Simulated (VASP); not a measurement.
A run of VASP 6.6.1 is set up as follows.

File INCAR:

```
PREC = Accurate ; ENCUT = 500
EDIFF = 1E-7 ; ISMEAR = 1
SIGMA = 0.05 ; LREAL = F
LASPH = T ; NELM = 120
ALGO = Normal ; ISIF = 3
LWAVE = F ; LCHARG = F
GGA = PS ; IBRION = 2
NSW = 80 ; EDIFFG = -0.01
GGA_COMPAT = F ; NELMIN = 4
```

The input KPOINTS:

```
regular mesh
0
Gamma
  6 6 6
```

POSCAR

```
K
1.0
    4.5249830354     -0.0000000251     -0.0000000434
   -1.5083276549      4.2661949272     -0.0000000434
   -1.5083276549     -2.1330974009      3.6946332206
K
1
Direct
    0.0000000000      0.0000000000      0.0000000000
```

Potentials or basis: VASP PAW PBE potentials, release 64 (K_sv).

Run with:

```console
$ cat potpaw_PBE.64/K_sv/POTCAR > POTCAR
$ mpirun -np 1 vasp_std > vasp.out
```

Q: Estimate the band gap on the k mesh.

A: Zero (an odd number of electrons rules out a gap without spin polarisation).

Final structure:
```
CELL_PARAMETERS angstrom
4.52498 0.00000 0.00000
-1.50833 4.26619 0.00000
-1.50833 -2.13310 3.69463
ATOMIC_POSITIONS crystal
K 0.00000 0.00000 0.00000
```

Time and hardware: the PBEsol cell relaxation behind this needed 9.9 s (wall time) on one MPI rank of Intel Xeon 8481C. The host was shared, so the time is rough.
